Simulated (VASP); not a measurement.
# GaSb (F-43m) in VASP: elastic constants with PBE

Aim: the elastic constants of GaSb with PBE.

Program: VASP 6.6.1. These are calculated values, not measurements. Logs are shortened: lines on timing, memory, paths and dates and some standing lists are left out, and cuts for length are marked.

**1. The cell of the first run**

The structure is cubic, space group F-43m (No. 216). The conventional cell has a = 6.118 Å, b = 6.118 Å, c = 6.118 Å, α = 90.00°, β = 90.00°, γ = 90.00°. Sb (site symmetry -43m) has 4 Ga at 2.65 Å within 3.5 Å. Within 3.5 Å of Ga (site symmetry -43m) lie 4 Sb at 2.65 Å.

**2. Elastic constants, PBE**

Contents of INCAR:

```
SYSTEM = GaSb
  PREC = Accurate
  ENCUT = 500
  EDIFF = 1E-8
  ISMEAR = -1
  SIGMA = 0.05
  LREAL = .FALSE.
  LASPH = .TRUE.
  NELM = 120
  ALGO = Normal
  ISIF = 3
  LWAVE = .FALSE.
  LCHARG = .FALSE.
  GGA = PE
  NBANDS = 21
  IBRION = 6
  NFREE = 2
  POTIM = 0.015
  NSW = 1
  GGA_COMPAT = .FALSE.
```

Contents of KPOINTS:

```
regular mesh
0
G
  6 6 6
  0 0 0
```

Contents of POSCAR:

```
GaSb
1.0
    0.0000000000      3.0590000000      3.0590000000
    3.0590000000      0.0000000000      3.0590000000
    3.0590000000      3.0590000000      0.0000000000
Sb Ga
1 1
Direct
    0.7500000000      0.7500000000      0.7500000000
    0.0000000000      0.0000000000      0.0000000000
```

Potentials or basis: VASP PAW PBE potentials, release 64 (Sb_d_GW, Ga_d).

Run with:

```
cat potpaw_PBE.64/Sb_d_GW/POTCAR potpaw_PBE.64/Ga_d/POTCAR > POTCAR
mpirun -np 1 vasp_std > vasp.out
```

OUTCAR:

```text
SYSTEM = GaSb
   PREC = Accurate
   ENCUT = 500
   EDIFF = 1E-8
   ISMEAR = -1
   LREAL = .FALSE.
   LASPH = .TRUE.
   NELM = 120
   ISIF = 3
   GGA = PE
   IBRION = 6
   NFREE = 2
   POTIM = 0.015
   NSW = 1

 ion  position               nearest neighbor table
   1  0.750  0.750  0.750-   2 2.65   2 2.65   2 2.65   2 2.65
   2  0.000  0.000  0.000-   1 2.65   1 2.65   1 2.65   1 2.65

  LATTYP: Found a face centered cubic cell.
 ALAT       =     6.1180000000

  Lattice vectors:

 A1 = (   0.0000000000,   3.0590000000,   3.0590000000)
 A2 = (   3.0590000000,   0.0000000000,   3.0590000000)
 A3 = (   3.0590000000,   3.0590000000,   0.0000000000)

Analysis of symmetry for initial positions (statically):
=====================================================================
 Subroutine PRICEL returns:
 Original cell was already a primitive cell.

 Routine SETGRP: Setting up the symmetry group for a
 face centered cubic supercell.

 Subroutine GETGRP returns: Found 24 space group operations
 (whereof 24 operations were pure point group operations)
 out of a pool of 48 trial point group operations.

The static configuration has the point symmetry T_d .

Analysis of symmetry for dynamics (positions and initial velocities):
=====================================================================
 Subroutine PRICEL returns:
 Original cell was already a primitive cell.

 Routine SETGRP: Setting up the symmetry group for a
 face centered cubic supercell.

 Subroutine GETGRP returns: Found 24 space group operations
 (whereof 24 operations were pure point group operations)
 out of a pool of 48 trial point group operations.

The dynamic configuration has the point symmetry T_d .

 Subroutine INISYM returns: Found 24 space group operations
 (whereof 24 operations are pure point group operations),
 and found     1 'primitive' translations

----------------------------------------------------------------------------------------

                                     Primitive cell

  volume of cell :      57.2491

  direct lattice vectors                    reciprocal lattice vectors
     0.000000000  3.059000000  3.059000000    -0.163452109  0.163452109  0.163452109
     3.059000000  0.000000000  3.059000000     0.163452109 -0.163452109  0.163452109
     3.059000000  3.059000000  0.000000000     0.163452109  0.163452109 -0.163452109

  length of vectors
     4.326079287  4.326079287  4.326079287     0.283107357  0.283107357  0.283107357

  position of ions in fractional coordinates (direct lattice)
     0.750000000  0.750000000  0.750000000
     0.000000000  0.000000000  0.000000000

  ion indices of the primitive-cell ions
   primitive index   ion index
                 1           1
                 2           2

----------------------------------------------------------------------------------------

 KPOINTS: regular mesh

Automatic generation of k-mesh.
 Grid dimensions read from file:
 generate k-points for:    6    6    6

 Generating k-lattice:
[... 89 lines left out ...]
   NGX = 15   NGY = 15   NGZ = 15

--------------------------------------- Ionic step        1  -------------------------------------------

 number of electron      27.9999974 magnetization

 Free energy of the ion-electron system (eV)
  ---------------------------------------------------
  ext. energy  EPLUGINS =         0.00000000
  ---------------------------------------------------
  free energy    TOTEN  =        -7.34119494 eV

  energy without entropy =       -7.34014136  energy(sigma->0) =       -7.34066815

------------------------ aborting loop because EDIFF is reached ----------------------------------------

  FORCE on cell =-STRESS in cart. coord.  units (eV):
  Direction    XX          YY          ZZ          XY          YZ          ZX
  --------------------------------------------------------------------------------------
  -------------------------------------------------------------------------------------
  Total        0.8649587      0.8649587      0.8649587      0.0000000      0.0000000     -0.0000000
  in kB       24.2068077     24.2068077     24.2068077      0.0000000      0.0000000     -0.0000000
  external PRESSURE =      24.2068077 kB  Pullay stress =       0.0000000 kB
[... 89 lines left out ...]
  FREE ENERGIE OF THE ION-ELECTRON SYSTEM (eV)
  ---------------------------------------------------
  free  energy   TOTEN  =        -7.3249691687 eV

  energy  without entropy=       -7.3241667163  energy(sigma->0) =       -7.32456794

[... ionic steps 4 to 14 ...]

--------------------------------------- Ionic step       15  -------------------------------------------

 number of electron      27.9999981 magnetization

------------------------ aborting loop because EDIFF is reached ----------------------------------------
[... 67 lines left out ...]
--------------------------------------- Ionic step       17  -------------------------------------------

 number of electron      27.9999981 magnetization

 Free energy of the ion-electron system (eV)
  ---------------------------------------------------
  ext. energy  EPLUGINS =         0.00000000
  ---------------------------------------------------
  free energy    TOTEN  =        -7.34033841 eV

  energy without entropy =       -7.33933374  energy(sigma->0) =       -7.33983608

 E-fermi :   3.9239     XC(G=0):  -9.2769

 val. band max:        3.8996094055   @ k =   0.0000   0.0000   0.0000
 cond. band min:       4.2428952409   @ k =   0.0000   0.5000   0.0000
 fundamental gap:      0.3432858354
 Fermi energy:         3.9238864111

 k-point     1 :       0.0000    0.0000    0.0000
  band No.  band energies     occupation
      1     -24.9042      2.00000
      2     -24.9030      2.00000
      3     -24.9014      2.00000
      4     -24.8837      2.00000
      5     -24.8835      2.00000
      6     -11.1774      2.00000
[... 565 lines left out ...]
     20      13.6717      0.00000
     21      13.8987      0.00000

 [... further k-points ...]

------------------------ aborting loop because EDIFF is reached ----------------------------------------

  FORCE on cell =-STRESS in cart. coord.  units (eV):
  Direction    XX          YY          ZZ          XY          YZ          ZX
  --------------------------------------------------------------------------------------
  -------------------------------------------------------------------------------------
  Total        0.8669571      0.8675989      0.8675989      0.0000000      0.1145567      0.0000000
  in kB       24.2627350     24.2806956     24.2806956      0.0000000      3.2059922      0.0000000
  external PRESSURE =      24.2747087 kB  Pullay stress =       0.0000000 kB
[... 17 lines left out ...]
  FREE ENERGIE OF THE ION-ELECTRON SYSTEM (eV)
  ---------------------------------------------------
  free  energy   TOTEN  =        -7.3403384123 eV

  energy  without entropy=       -7.3393337445  energy(sigma->0) =       -7.33983608

 INTERNAL STRAIN TENSORS FROM STRAINED CELLS
 ============================================

 INTERNAL STRAIN TENSOR FOR ION    1 for displacements in x,y,z  (eV/Angst):
          X           Y           Z          XY          YZ          ZX
  --------------------------------------------------------------------------------
  x     0.00000     0.00000     0.00000     0.00000     7.62517     0.00000
  y    -0.00000    -0.00000     0.00000     0.00000    -0.00000     7.62313
  z     0.00000     0.00000     0.00000     7.63174    -0.00000    -0.00000

 INTERNAL STRAIN TENSORS FROM DISPLACED ATOMS
 ============================================

 INTERNAL STRAIN TENSOR FOR ION    1 for displacements in x,y,z  (eV/Angst):
          X           Y           Z          XY          YZ          ZX
  --------------------------------------------------------------------------------
  x    -0.00000    -0.00000    -0.00000     0.00000     7.61960     0.00000
  y    -0.00000    -0.00000    -0.00000     0.00000     0.00000     7.61960
  z    -0.00000    -0.00000    -0.00000     7.61960     0.00000     0.00000

 INTERNAL STRAIN TENSOR FOR ION    2 for displacements in x,y,z  (eV/Angst):
          X           Y           Z          XY          YZ          ZX
  --------------------------------------------------------------------------------
  x    -0.00000    -0.00000    -0.00000     0.00000    -7.62581     0.00000
  y    -0.00000    -0.00000    -0.00000     0.00000     0.00000    -7.62581
  z    -0.00000    -0.00000    -0.00000    -7.62581     0.00000     0.00000

 Eigenvectors and eigenvalues of the dynamical matrix
 ----------------------------------------------------

   1 f  =    6.503132 THz    40.860383 2PiTHz  216.921132 cm-1    26.894781 meV
             X         Y         Z           dx          dy          dz
      4.588500  4.588500  4.588500     0.000000    0.602999    0.000000
      0.000000  0.000000  0.000000     0.000000   -0.797742    0.000000
[... 21 lines left out ...]
   6 f/i=    0.003597 THz     0.022602 2PiTHz    0.119990 cm-1     0.014877 meV
             X         Y         Z           dx          dy          dz
      4.588500  4.588500  4.588500     0.000000    0.000000    0.797742
      0.000000  0.000000  0.000000     0.000000    0.000000    0.602999

--------------------------------------------------------------------------------------------------------

 ELASTIC MODULI CONTR FROM IONIC RELAXATION (kBar)
 Direction    XX          YY          ZZ          XY          YZ          ZX
 --------------------------------------------------------------------------------
 XX          -0.0000     -0.0000     -0.0000     -0.0000     -0.0000     -0.0000
 YY          -0.0000     -0.0000     -0.0000     -0.0000     -0.0000     -0.0000
 ZZ          -0.0000     -0.0000     -0.0000     -0.0000     -0.0000     -0.0000
 XY          -0.0000     -0.0000     -0.0000   -212.0387      0.0000      0.0000
 YZ          -0.0000     -0.0000     -0.0000      0.0000   -212.0387      0.0000
 ZX          -0.0000     -0.0000     -0.0000      0.0000      0.0000   -212.0387
 --------------------------------------------------------------------------------

 TOTAL ELASTIC MODULI (kBar)
 Direction    XX          YY          ZZ          XY          YZ          ZX
 --------------------------------------------------------------------------------
 XX         776.2580    365.6301    365.6301     -0.0000     -0.0000     -0.0000
 YY         365.6301    776.2580    365.6301     -0.0000     -0.0000     -0.0000
 ZZ         365.6301    365.6301    776.2580     -0.0000     -0.0000     -0.0000
 XY          -0.0000     -0.0000     -0.0000    350.0660      0.0000      0.0000
 YZ          -0.0000     -0.0000     -0.0000      0.0000    350.0660      0.0000
 ZX          -0.0000     -0.0000     -0.0000      0.0000      0.0000    350.0660
 --------------------------------------------------------------------------------
```

It took 5.5 min on 1 thread of AMD EPYC 9R45 (Zen 5), shared host; peak memory 0.27 GiB.

What came out:

```yaml
Elastic_constants_C11_C12_C44: 80, 39, 35 GPa
Voigt_bulk_modulus: 53 GPa
Highest_phonon_frequency_at_Γ_LO-TO_splitting_left_out: 217 cm⁻¹
```

Phonon frequencies in cm⁻¹ (negative: imaginary):
```
              q point        frequencies
(0.000, 0.000, 0.000)  0 0 0 217 217 217
```

Elastic tensor in Voigt notation (GPa, in the Cartesian axes of the cell as first typed):
```
80 39 39  0  0  0
39 80 39  0  0  0
39 39 80  0  0  0
 0  0  0 35  0  0
 0  0  0  0 35  0
 0  0  0  0  0 35
```

Clamped-ion elastic tensor (GPa):
```
80 39 39  0  0  0
39 80 39  0  0  0
39 39 80  0  0  0
 0  0  0 56  0  0
 0  0  0  0 56  0
 0  0  0  0  0 56
```

On the elastic constants: the cell is under a pressure of 2.4 GPa, the mean of the first three numbers on the first "in kB" line of OUTCAR. By the convention of its IBRION = 6 tables, VASP leaves the pressure out of the nine constants of the upper-left block (C11, C12, …, C33). The slopes of stress against strain, which give the moduli and decide stability, include it. So 2.4 GPa was added to those nine, and the others, such as C44, are unchanged. That makes C11 80 GPa in place of 78, and the Voigt bulk modulus 53 GPa in place of 50. The table in the OUTCAR excerpt is as VASP printed it.

Caveat: the cell is under stress, which shifts elastic constants; spin-orbit coupling is left out, which moves the levels of the heavy elements.
